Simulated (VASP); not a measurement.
Here is a VASP 6.6.1 calculation.

POSCAR

```
BiTe
1.0
    4.5725400085      0.0000000000      0.0000000000
    0.0000000000      6.4665480945      0.0000000000
    2.2862700042      3.2332740472      2.2862700042
Bi Te
1 1
Direct
    0.0000000000      0.0000000000      0.0000000000
    0.0000000000      0.5000000000      0.0000000000
```

Contents of INCAR.step1:

```
SYSTEM = BiTe
ALGO = Normal ; EDIFF = 1E-4
ENCUT = 520 ; GGA = PE
ISMEAR = 0 ; ISYM = 0
LASPH = .True. ; LCHARG = .False.
LREAL = .False. ; LWAVE = .True.
NBANDS = 18 ; NELM = 60
PREC = Accurate ; SIGMA = 0.1
```

File INCAR.step2:

```
SYSTEM = BiTe
ALGO = Normal ; EDIFF = 1E-7
ENCUT = 520 ; ISIF = 2
ISMEAR = 0 ; ISTART = 1
ISYM = 0 ; LASPH = .True.
LCHARG = .False. ; LMIXTAU = .True.
LREAL = .False. ; LWAVE = .False.
METAGGA = R2SCAN ; NBANDS = 18
NELM = 60 ; PREC = Accurate
SIGMA = 0.1
```

KPOINTS

```
k-points
0
Gamma
  8 6 15
  0 0 0
```

Potentials or basis: VASP PAW PBE potentials, release 64 (Bi_d, Te).

Run with:

```bash
$ cat potpaw_PBE.64/Bi_d/POTCAR potpaw_PBE.64/Te/POTCAR > POTCAR
$ cp INCAR.step1 INCAR
$ mpirun -np 1 vasp_std > vasp.out
$ cp INCAR.step2 INCAR
$ mpirun -np 1 vasp_std > vasp.out
```

Task: What does it give for the pressure?

Result: 0.1 GPa.

Task: Predict the band gap on the k mesh.

Result: Zero (an odd number of electrons rules out a gap without spin polarisation).

Caveat: the PAW data sets were made with another functional, which shifts forces and pressure a little; spin-orbit coupling is left out, which moves the levels of the heavy elements; an odd number of electrons without spin polarisation forces a metal; a magnetic or distorted state may lie lower.

Time and hardware: the r2SCAN single point behind this (2 atoms in its input) took 25 min (wall time) on one MPI rank of Intel Xeon 8259CL. The host was shared, so the time is rough.
